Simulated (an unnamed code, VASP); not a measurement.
**One calculation of In2Ge2O7, two programs**

```xyz
11
Lattice="3.3528 -4.4110 -0.0111 3.3528 4.4110 -0.0111 -1.0549 0.0000 4.8297" Properties=species:S:1:pos:R:3 pbc="T T T"
In    2.8253    1.7012    2.4038
In    2.8253   -1.7012    2.4038
Ge    0.6094    0.0000    4.3758
Ge    5.0412    0.0000    0.4317
O     0.0000    0.0000    0.0000
O     2.4995    0.0000    1.0872
O     3.1512    0.0000    3.7203
O     0.8581   -1.4585    3.4318
O     4.7926   -1.4585    1.3758
O     4.7926    1.4585    1.3758
O     0.8581    1.4585    3.4318
```

Alike in both runs: task single point; functional HSE06; k mesh 2 × 2 × 2; occupations fermi-dirac, width 0.02 eV; no spin polarisation.

|  | VASP | unnamed code |
| --- | --- | --- |
| version | VASP 6.6.1 | unnamed code |
| potentials or method | VASP PAW PBE potentials, release 64 (In_d, Ge_d, O) | PAW plane waves |
| plane-wave cutoff (eV) | 520 | 420 |
| valence electrons in the cell | 96 | 96 |

VASP gave:

| Property | Result |
| --- | --- |
| gap on the k mesh at the Fermi level (eV) | 3.88 |
| pressure (GPa) | -0.6 |
| traceless stress, the component that is largest in VASP (GPa) | -0.32 |
| rms of the force components (eV/Å) | 0.054 |

Question: Estimate the unnamed code's values.

Answer: gap on the k mesh at the Fermi level (eV): 3.88; pressure (GPa): -0.5; traceless stress, the component that is largest in VASP (GPa): -0.27; rms of the force components (eV/Å): 0.030.

Atom by atom the forces differ by 0.035 eV/Å (rms over components). The functional is the same, so the differences come from potentials, cutoffs and numerics. The unnamed code's warnings: stress exchange threshold loose, stress scf threshold loose.

The k mesh is coarse, so the values compare programs but aren't converged.

How long it took:

- unnamed code: 105 s of wall time on 4 threads of an Intel Xeon Platinum 8259CL (Skylake/Cascade Lake), started by `dft run input.yaml --threads 4 --pin off --max-ram 10240MiB --backend cpu --events-out ev --progress --plain --runs-dir out`.

Each time is that of a single run on a host shared with other jobs, which can slow it. A time includes anything else that the run computed. The unnamed code was a development build. These times show the scale of the cost.
